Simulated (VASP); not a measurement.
# CO2 (I-42d) in VASP: a series of runs

CO2 is run at these levels: PBE; tasks: single point, relaxation of cell and atoms.

All numbers are computed with VASP 6.6.1; they aren't measurements. Logs are shortened: lines on timing, memory, paths and dates and some standing lists are left out, and cuts for length are marked.

## (1) The cell of the first run

The structure is tetragonal, space group I-42d (No. 122). The conventional cell has a = 3.613 Å, b = 3.613 Å, c = 5.924 Å, α = 90.00°, β = 90.00°, γ = 90.00°. C (site symmetry -4) has 4 O at 1.37 Å within 1.8 Å. Within 1.8 Å of O (site symmetry 2) lie 2 C at 1.37 Å.

## (2) Single point, PBE

Contents of INCAR:

```
PREC = Accurate
ENCUT = 520
EDIFF = 1E-7
ISMEAR = 0
SIGMA = 0.01
LREAL = F
LASPH = T
NELM = 100
ALGO = Normal
ISIF = 2
LWAVE = F
LCHARG = T
GGA = PE
LELF = T
LVHAR = T
NBANDS = 25
```

Contents of KPOINTS:

```
Automatic mesh
0
Gamma
  10 10 10
```

Contents of POSCAR:

```
CO2
1.0
   -1.8063797811      1.8063797811      2.9620969755
    1.8063797811     -1.8063797811      2.9620969755
    1.8063797811      1.8063797811     -2.9620969755
C O
2 4
Direct
    0.0000000000      0.0000000000      0.0000000000
    0.7500000000      0.2500000000      0.5000000000
    0.3750000000      0.3223794880      0.4473794880
    0.6776205120      0.1250000000      0.0526205120
    0.8750000000      0.9276205120      0.5526205120
    0.0723794880      0.6250000000      0.9473794880
```

Potentials or basis: VASP PAW PBE potentials, release 64 (C, O).

Launch:

```bash
cat potpaw_PBE.64/C/POTCAR potpaw_PBE.64/O/POTCAR > POTCAR
mpirun -np 1 vasp_std > vasp.out
```

OUTCAR:

```text
PREC = Accurate
   ENCUT = 520
   EDIFF = 1E-7
   ISMEAR = 0
   LREAL = F
   LASPH = T
   NELM = 100
   ISIF = 2
   GGA = PE

 ion  position               nearest neighbor table
   1  0.000  0.000  0.000-   3 1.37   5 1.37   6 1.37   4 1.37
   2  0.750  0.250  0.500-   3 1.37   4 1.37   6 1.37   5 1.37
   3  0.375  0.322  0.447-   1 1.37   2 1.37
   4  0.678  0.125  0.053-   2 1.37   1 1.37
   5  0.875  0.928  0.553-   1 1.37   2 1.37
   6  0.072  0.625  0.947-   1 1.37   2 1.37

  LATTYP: Found a body centered tetragonal cell.
 ALAT       =     3.6127595622
 C/A-ratio  =     1.6397974593

  Lattice vectors:

 A1 = (  -1.8063797811,   1.8063797811,   2.9620969755)
 A2 = (   1.8063797811,  -1.8063797811,   2.9620969755)
 A3 = (   1.8063797811,   1.8063797811,  -2.9620969755)

Analysis of symmetry for initial positions (statically):
=====================================================================
 Subroutine PRICEL returns:
 Original cell was already a primitive cell.

 Routine SETGRP: Setting up the symmetry group for a
 body centered tetragonal supercell.

 Subroutine GETGRP returns: Found  8 space group operations
 (whereof  4 operations were pure point group operations)
 out of a pool of 16 trial point group operations.

The static configuration has the point symmetry S_4 .
 The point group associated with its full space group is D_2d.

Analysis of symmetry for dynamics (positions and initial velocities):
=====================================================================
 Subroutine PRICEL returns:
 Original cell was already a primitive cell.

 Routine SETGRP: Setting up the symmetry group for a
 body centered tetragonal supercell.

 Subroutine GETGRP returns: Found  8 space group operations
 (whereof  4 operations were pure point group operations)
 out of a pool of 16 trial point group operations.

The dynamic configuration has the point symmetry S_4 .
 The point group associated with its full space group is D_2d.

 Subroutine INISYM returns: Found  8 space group operations
 (whereof  4 operations are pure point group operations),
 and found     1 'primitive' translations

----------------------------------------------------------------------------------------

                                     Primitive cell

  volume of cell :      38.6614

  direct lattice vectors                    reciprocal lattice vectors
    -1.806379781  1.806379781  2.962096976     0.000000000  0.276796721  0.168799335
     1.806379781 -1.806379781  2.962096976     0.276796721  0.000000000  0.168799335
     1.806379781  1.806379781 -2.962096976     0.276796721  0.276796721  0.000000000

  length of vectors
     3.911525830  3.911525830  3.911525830     0.324206169  0.324206169  0.391449677

  position of ions in fractional coordinates (direct lattice)
     0.000000000  0.000000000  0.000000000
     0.750000000  0.250000000  0.500000000
     0.375000000  0.322379488  0.447379488
     0.677620512  0.125000000  0.052620512
     0.875000000  0.927620512  0.552620512
     0.072379488  0.625000000  0.947379488

  ion indices of the primitive-cell ions
   primitive index   ion index
                 1           1
                 2           2
                 3           3
                 4           4
                 5           5
                 6           6

----------------------------------------------------------------------------------------

 KPOINTS: Automatic mesh

Automatic generation of k-mesh.
 Grid dimensions read from file:
 generate k-points for:   10   10   10

 Generating k-lattice:

  Cartesian coordinates                     Fractional coordinates (reciprocal lattice)
     0.000000000  0.027679672  0.016879934     0.100000000  0.000000000 -0.000000000
     0.027679672  0.000000000  0.016879934     0.000000000  0.100000000 -0.000000000
     0.027679672  0.027679672  0.000000000     0.000000000  0.000000000  0.100000000

  Length of vectors
     0.032420617  0.032420617  0.039144968

  Shift w.r.t. Gamma in fractional coordinates (k-lattice)
     0.000000000  0.000000000  0.000000000

 Subroutine IBZKPT returns following result:
 ===========================================

 Found    102 irreducible k-points:

 Following reciprocal coordinates:
            Coordinates               Weight
  0.000000  0.000000  0.000000      1.000000
  0.100000 -0.000000  0.000000      8.000000
  0.200000 -0.000000  0.000000      8.000000
  0.300000  0.000000  0.000000      8.000000
  0.400000  0.000000  0.000000      8.000000
  0.500000  0.000000 -0.000000      4.000000
[... 16 lines left out ...]
  0.300000  0.300000  0.000000      8.000000
  0.400000  0.300000 -0.000000     16.000000
 [... further k-points ...]
   k-points           NKPTS =    102   k-points in BZ     NKDIM =    102   number of bands    NBANDS=     25
   number of dos      NEDOS =    301   number of ions     NIONS =      6
   total plane-waves  NPLWV =  27000
   dimension x,y,z NGX =    30 NGY =   30 NGZ =   30
   dimension x,y,z NGXF=    60 NGYF=   60 NGZF=   60
   ions per type =               2   4
   NGX,Y,Z   is equivalent  to a cutoff of  12.75, 12.75, 12.75 a.u.
   NGXF,Y,Z  is equivalent  to a cutoff of  25.50, 25.50, 25.50 a.u.
 SYSTEM =  unknown system
   PREC   = accura    normal or accurate (medium, high low for compatibility)
   ISTART =      0    job   : 0-new  1-cont  2-samecut
   ICHARG =      2    charge: 1-file 2-atom 10-const
   ISPIN  =      1    spin polarized calculation?
   LNONCOLLINEAR =      F non collinear calculations
   LSORBIT =      F    spin-orbit coupling
   LASPH  =      T    aspherical Exc in radial PAW
   ENCUT  =  520.0 eV  38.22 Ry    6.18 a.u.   7.27  7.27  7.27*2*pi/ulx,y,z
   NELM   =    100;   NELMIN=  2; NELMDL= -5     # of ELM steps
   EDIFF  = 0.1E-06   stopping-criterion for ELM
   LREAL  =      F    real-space projection
   EDIFFG = 0.1E-05   stopping-criterion for IOM
   NSW    =      0    number of steps for IOM
   IBRION =     -1    ionic relax: 0-MD 1-quasi-New 2-CG
   NFREE  =      0    steps in history (QN), initial steepest desc. (CG)
   ISIF   =      2    stress and relaxation
   ISYM   =      2    0-nonsym 1-usesym 2-fastsym
   POTIM  = 0.5000    time-step for ionic-motion
   TEBEG  =    0.0;   TEEND  =   0.0 temperature during run
   PSTRESS=    0.0 pullay stress
   NELECT =      32.0000    total number of electrons
   NUPDOWN=      -1.0000    fix difference up-down
   EMIN   =  10.00;   EMAX   =-10.00  energy-range for DOS
   EFERMI =   0.00;   METHOD = LEGACY
   ISMEAR =     0;   SIGMA  =   0.01  broadening in eV -4-tet -1-fermi 0-gaus
   EFERMI_NEDOS =   21; number of points for ismear=-14 and -15
   IALGO  =     38    algorithm
   IMIX   =      4    mixing-type and parameters
     AMIX     =   0.40;   BMIX     =  1.00
     AMIX_MAG =   1.60;   BMIX_MAG =  1.00
  volume/ion in A,a.u.               =       6.44        43.48
  Fermi-wavevector in a.u.,A,eV,Ry     =   1.537089  2.904677 32.145706  2.362643
  Thomas-Fermi vector in A             =   2.643647
   LORBIT       =      0    0 simple, 1 ext, 2 COOP (PROOUT), +10 PAW based schemes
   GGA     = PE    functional components
   LHFCALC =     F    Hartree Fock is set to
   AEXX    =    0.0000 exact exchange contribution
   IVDW    =     0    specifies the selected vdW correction
   LEPSILON=     F    determine dielectric tensor
   LRPA    =     F    only Hartree local field effects (RPA)
 non-spin polarized calculation
 Gauss-broadening in eV      SIGMA  =   0.01
  energy-cutoff  :      520.00
  volume of cell :       38.66
 maximum number of plane-waves:      1054
 NGX is ok and might be reduce to    30

 number of electron      31.9999995 magnetization

 Free energy of the ion-electron system (eV)
  ---------------------------------------------------
  ext. energy  EPLUGINS =         0.00000000
  ---------------------------------------------------
  free energy    TOTEN  =       -42.49376976 eV

  energy without entropy =      -42.49376976  energy(sigma->0) =      -42.49376976

 E-fermi :   4.5792     XC(G=0): -12.3072

 val. band max:        4.5225755504   @ k =  -0.3000   0.4000   0.3000
 cond. band min:      12.0970108222   @ k =   0.0000   0.0000   0.0000
 fundamental gap:      7.5744352718
 Fermi energy:         4.5791992898

 k-point     1 :       0.0000    0.0000    0.0000
  band No.  band energies     occupation
      1     -20.8996      2.00000
      2     -14.9262      2.00000
      3     -14.9262      2.00000
      4     -14.3455      2.00000
      5     -10.1690      2.00000
      6      -5.6990      2.00000
[... 17 lines left out ...]
     24      19.8532      0.00000
     25      20.2672      0.00000

 k-point     2 :       0.1000   -0.0000    0.0000
  band No.  band energies     occupation
      1     -20.8181      2.00000
      2     -15.0981      2.00000
      3     -14.9612      2.00000
      4     -14.4470      2.00000
      5      -9.9599      2.00000
      6      -5.7121      2.00000
[... 17 lines left out ...]
     24      19.9650      0.00000
     25      20.5854      0.00000

 k-point     3 :       0.2000   -0.0000    0.0000
  band No.  band energies     occupation
      1     -20.5813      2.00000
      2     -15.6435      2.00000
      3     -15.0344      2.00000
      4     -14.5903      2.00000
      5      -9.4893      2.00000
      6      -5.7463      2.00000
[... 17 lines left out ...]
     24      20.1630      0.00000
     25      20.8314      0.00000

 k-point     4 :       0.3000    0.0000    0.0000
  band No.  band energies     occupation
      1     -20.2208      2.00000
      2     -16.3758      2.00000
      3     -15.0965      2.00000
      4     -14.7196      2.00000
      5      -9.0259      2.00000
      6      -5.7296      2.00000
[... 17 lines left out ...]
     24      20.1889      0.00000
     25      21.0491      0.00000
[... 477 lines left out ...]
 k-point    22 :      -0.2000    0.2000    0.0000
  band No.  band energies     occupation
      1     -20.4461      2.00000
      2     -15.8251      2.00000
      3     -15.1239      2.00000
      4     -14.5988      2.00000
      5      -9.4054      2.00000
      6      -6.3707      2.00000
[... 17 lines left out ...]
     24      19.7435      0.00000
     25      21.5011      0.00000

 k-point    23 :       0.3000    0.3000    0.0000
  band No.  band energies     occupation
      1     -19.3039      2.00000
      2     -17.4697      2.00000
      3     -15.4559      2.00000
      4     -15.0677      2.00000
      5      -8.0497      2.00000
      6      -6.1566      2.00000
[... 17 lines left out ...]
     24      19.6679      0.00000
     25      21.7883      0.00000

 k-point    24 :       0.4000    0.3000   -0.0000
  band No.  band energies     occupation
      1     -18.9981      2.00000
      2     -17.7910      2.00000
      3     -15.4627      2.00000
      4     -15.1426      2.00000
      5      -7.9119      2.00000
      6      -6.4754      2.00000
[... 17 lines left out ...]
     24      19.7658      0.00000
     25      22.0510      0.00000

 [... further k-points ...]
[... 5 lines left out ...]
  --------------------------------------------------------------------------------------
  -------------------------------------------------------------------------------------
  Total        9.8294077      9.8294077      9.8027018      0.0000000      0.0000000      0.0000000
  in kB      407.3432631    407.3432631    406.2365397      0.0000000      0.0000000      0.0000000
  external PRESSURE =     406.9743553 kB  Pullay stress =       0.0000000 kB

 VOLUME and BASIS-vectors are now :
 -----------------------------------------------------------------------------
  energy-cutoff  :      520.00
  volume of cell :       38.66
      direct lattice vectors                 reciprocal lattice vectors
    -1.806379781  1.806379781  2.962096976     0.000000000  0.276796721  0.168799335
     1.806379781 -1.806379781  2.962096976     0.276796721  0.000000000  0.168799335
     1.806379781  1.806379781 -2.962096976     0.276796721  0.276796721  0.000000000

 POSITION                                       TOTAL-FORCE (eV/Angst)
 -----------------------------------------------------------------------------------
      0.00000      0.00000      0.00000        -0.000000      0.000000      0.000000
      0.00000      1.80638      1.48105        -0.000000      0.000000     -0.000000
      0.71308      0.90319      0.74052         0.111814      0.000000     -0.000000
     -0.90319      1.09330      2.22157         0.000000     -0.111814      0.000000
      1.09330      0.90319      3.70262        -0.111814      0.000000      0.000000
      2.70957      0.71308     -0.74052         0.000000      0.111814     -0.000000
 -----------------------------------------------------------------------------------
    total drift:                               -0.000001     -0.000001     -0.000001

  FREE ENERGIE OF THE ION-ELECTRON SYSTEM (eV)
  ---------------------------------------------------
  free  energy   TOTEN  =       -42.4937697580 eV

  energy  without entropy=      -42.4937697580  energy(sigma->0) =      -42.49376976
```

Run time: 55 s. Hardware: 1 thread of Intel Xeon 6975P-C (Granite Rapids), shared host; peak memory 0.21 GiB.

Results:

| Quantity | Value |
| --- | --- |
| Free energy | -42.4938 eV |
| Pressure | 40.7 GPa |
| Largest force | 0.112 eV/Å |
| Band gap on the k mesh | 7.57 eV (least direct gap 7.81 eV) |

Forces on the atoms (eV/Å):
```
C    0.000  0.000  0.000
C    0.000  0.000  0.000
O    0.112  0.000  0.000
O    0.000 -0.112  0.000
O   -0.112  0.000  0.000
O    0.000  0.112  0.000
```

Caveat: the cell stands under pressure.

[end of part 1 of 2]
